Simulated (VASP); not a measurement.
Cu2O, 3 atoms in the cell. The structure is tetragonal, space group I4/mmm (No. 139). The conventional cell has a = 3.623 Å, b = 3.623 Å, c = 5.093 Å, α = 90.00°, β = 90.00°, γ = 90.00°. O (site symmetry 4/mmm) has 8 Cu at 2.21 Å within 2.9 Å. Cu (site symmetry -4m2) has 4 O at 2.21 Å and 6 Cu at 2.55 to 2.56 Å within 2.9 Å.  This cell differs from its parent crystal: biaxial xy strain +0.6%.

- Program: VASP 6.6.1
- Task: single point
- Functional: r2SCAN
- Potentials or basis: VASP PAW PBE potentials, release 64 (O, Cu)
- Cutoff: 660 eV
- k mesh: 8 × 8 × 8
- Occupations: fermi-dirac, width 0.02 eV
- Spin: no spin polarisation
- Dipole correction: no
- Further INCAR settings: ALGO = Normal; EDIFF = 1e-06; NBANDS = 21

Potentials or basis: VASP PAW PBE potentials, release 64 (O, Cu).

The run is started by

```bash
$ cat potpaw_PBE.64/O/POTCAR potpaw_PBE.64/Cu/POTCAR > POTCAR
$ cp INCAR.step1 INCAR
$ mpirun -np 1 vasp_std > vasp.out
$ cp INCAR.step2 INCAR
$ mpirun -np 1 vasp_std > vasp.out
```

Hardware: 1 thread of Intel(R) Xeon(R) Platinum 8488C (Sapphire Rapids), with other jobs on the host.

Question: Estimate the wall time of this run.

Answer: It took 2.8 min on 1 thread of Intel(R) Xeon(R) Platinum 8488C (Sapphire Rapids), on a shared host, peak memory 0.2 GiB. Counts: k points 59.
